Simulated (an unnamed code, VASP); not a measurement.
# Two plane-wave programs on MgS

```
CELL_PARAMETERS angstrom
-0.01415 2.83088 2.83088
2.83088 -0.01415 2.83088
2.81672 2.81672 0.00000
ATOMIC_POSITIONS crystal
Mg 0.99908 0.99908 0.00092
S 0.25092 0.25092 0.24908
```

Change from the starting cell: shear_xy strain -1.0%.

Alike in both runs: task single point; functional HSE06; k mesh 6 × 6 × 6; no spin polarisation.

|  | VASP | unnamed code |
| --- | --- | --- |
| version | VASP 6.6.1 | unnamed code |
| potentials or method | VASP PAW PBE potentials, release 64 (Mg, S) | plane waves, PAW |
| plane-wave cutoff (eV) | 520 | 420 |
| occupations | gaussian, width 0.01 eV | fixed |
| valence electrons in the cell | 8 | 16 |

```tsv
	VASP	unnamed code	unnamed code less VASP
gap on the k mesh at the Fermi level (eV)	4.48	4.50	+0.017
pressure (GPa)	-0.1	0.0	+0.17
traceless stress, the component that is largest in VASP (GPa)	0.32	0.32	-0.001
```

VASP's potentials hold 8 valence electrons a cell and the unnamed code's 16, so a difference there can come from the potentials and not from the codes. The unnamed code's warnings: stress exchange threshold loose, stress scf threshold loose.

Run times:

- unnamed code: 84 s of wall time on 2 threads (processor not recorded), started by `dft run input.yaml --threads 2 --pin off --max-ram 2211MiB --backend cpu --events-out ev --progress --plain --runs-dir out`.

Each run was timed once on a host shared with other jobs, which can slow it. A run may also have computed things that aren't shown. The unnamed code was a development build. These times show the scale of the cost.
